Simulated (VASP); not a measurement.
Input of a VASP 6.6.1 run:

The input INCAR:

```
SYSTEM = PbF2
  PREC = Accurate
  ENCUT = 600
  EDIFF = 1E-8
  ISMEAR = 0
  SIGMA = 0.01
  LREAL = .False.
  LASPH = .True.
  NELM = 100
  ALGO = Normal
  ISIF = 3
  LWAVE = .False.
  LCHARG = .False.
  GGA = PS
  IBRION = 6
  NFREE = 2
  POTIM = 0.015
  NSW = 1
```

KPOINTS

```
regular mesh
0
Gamma
  6 6 6
  0 0 0
```

The input POSCAR:

```
PbF2
1.0
    0.0000000000      2.8145541273      2.8145541273
    2.8145541273      0.0000000000      2.8145541273
    2.8145541273      2.8145541273      0.0000000000
Pb F
1 2
Direct
    0.0000000000      0.0000000000      0.0000000000
    0.2500000000      0.2500000000      0.2500000000
    0.7500000000      0.7500000000      0.7500000000
```

Potentials or basis: VASP PAW PBE potentials, release 64 (Pb_d, F).

Run with:

```console
$ cat potpaw_PBE.64/Pb_d/POTCAR potpaw_PBE.64/F/POTCAR > POTCAR
$ mpirun -np 1 vasp_std > vasp.out
```

Problem. Estimate the elastic constants C11, C12, C44.

Solution. 170, 128, 19 GPa.

Problem. What does it give for the Voigt bulk modulus?

Solution. 142 GPa.

Problem. What does it give for the highest phonon frequency at Γ, LO-TO splitting left out?

Solution. 317 cm⁻¹.

Clamped-ion elastic tensor (GPa):
```
170 128 128   0   0   0
128 170 128   0   0   0
128 128 170   0   0   0
  0   0   0  69   0   0
  0   0   0   0  69   0
  0   0   0   0   0  69
```

Note on the elastic constants: the cell is under a pressure of 14.8 GPa, the mean of the first three numbers on OUTCAR's first "in kB" line. VASP's IBRION = 6 tables leave the pressure out of the nine constants of the upper-left block (C11, C12, …, C33). This is a convention, and it matters only for a stressed cell: the moduli and the test of stability need the slopes of stress against strain, which include it. So 14.8 GPa was added to those nine, and the others, such as C44, are unchanged. That makes C11 170 GPa in place of 155, and the Voigt bulk modulus 142 GPa in place of 127.

Caveat: the cell is under stress, which shifts elastic constants; the PAW data sets were made with another functional, which shifts forces and pressure a little.

The PBEsol elastic-constant run behind this (3 atoms in its input) needed 5.7 min (wall time) on one MPI rank of Intel Xeon 6975P-C (Granite Rapids). The host was shared with other jobs, which can slow a run.
